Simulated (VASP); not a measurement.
A run of VASP 6.6.1 is set up as follows.

INCAR

```
SYSTEM = C11O
  PREC = Accurate
  ENCUT = 520
  EDIFF = 1E-6
  ISMEAR = 0
  SIGMA = 0.05
  LREAL = .FALSE.
  LASPH = .TRUE.
  NELM = 60
  ALGO = Normal
  ISIF = 2
  LWAVE = .FALSE.
  LCHARG = .TRUE.
  LDIPOL = .TRUE.
  IDIPOL = 3
  DIPOL = 0.5 0.5 0.313
  GGA = PE
  IVDW = 12
  LELF = .TRUE.
  LVHAR = .TRUE.
  LVACPOTAV = .TRUE.
  NBANDS = 37
```

KPOINTS

```
Automatic mesh
0
G
  8 7 1
  0 0 0
```

Contents of POSCAR:

```
C11O
1.0
    3.6473242347      0.0000000000      0.0000000000
   -1.6658829406      3.9310150970      0.0000000000
    0.0000000000      0.0000000000     23.5809581735
C O
11 1
Direct
    0.5001799340      0.3333933113      0.1696283913
    0.4998200660      0.6666066887      0.1696283913
    0.5001799340      0.8333933113      0.2218942371
    0.4998200660      0.1666066887      0.2218942371
    0.5000212339      0.3353169667      0.2741412245
    0.4999787661      0.6646830333      0.2741412245
    0.5001286265      0.8366480408      0.3266192407
    0.4998713735      0.1633519592      0.3266192407
    0.4997623712      0.3544335279      0.3744953071
    0.5002376288      0.6455664721      0.3744953071
    1.2497623712      0.8544335279      0.5377626337
    1.2497623712      0.8544335279      0.4889944712
```

Potentials or basis: VASP PAW PBE potentials, release 64 (C, O).

Command:

```console
$ cat potpaw_PBE.64/C/POTCAR potpaw_PBE.64/O/POTCAR > POTCAR
$ mpirun -np 1 vasp_std > vasp.out
```

**Question.** What does it give for the band gap on the k mesh?

**Answer.** Zero (bands 25 and 26 overlap by 0.72 eV).

**Question.** Predict the largest force.

**Answer.** 6.775 eV/Å.

**Question.** Estimate the dispersion energy per atom.

**Answer.** -0.108 eV.

Forces in eV/Å, atoms in the order of the input:
```
C   -2.626  6.141  1.135
C    2.626 -6.141  1.135
C   -0.163  0.385 -1.175
C    0.161 -0.383 -1.175
C    0.008 -0.012  0.001
C   -0.007  0.002  0.004
C   -0.018  0.037  0.033
C    0.012 -0.016  0.009
C    0.014 -0.021  0.037
C    0.024 -0.007 -0.050
C    0.004 -0.001 -0.707
O   -0.035  0.015  0.752
```

Timing: the PBE+D3(BJ) single point behind this (12 atoms in its input) needed 6.4 min (wall time) on one MPI rank of Intel Xeon 6975P-C (Granite Rapids). The host was shared, so the time is rough.
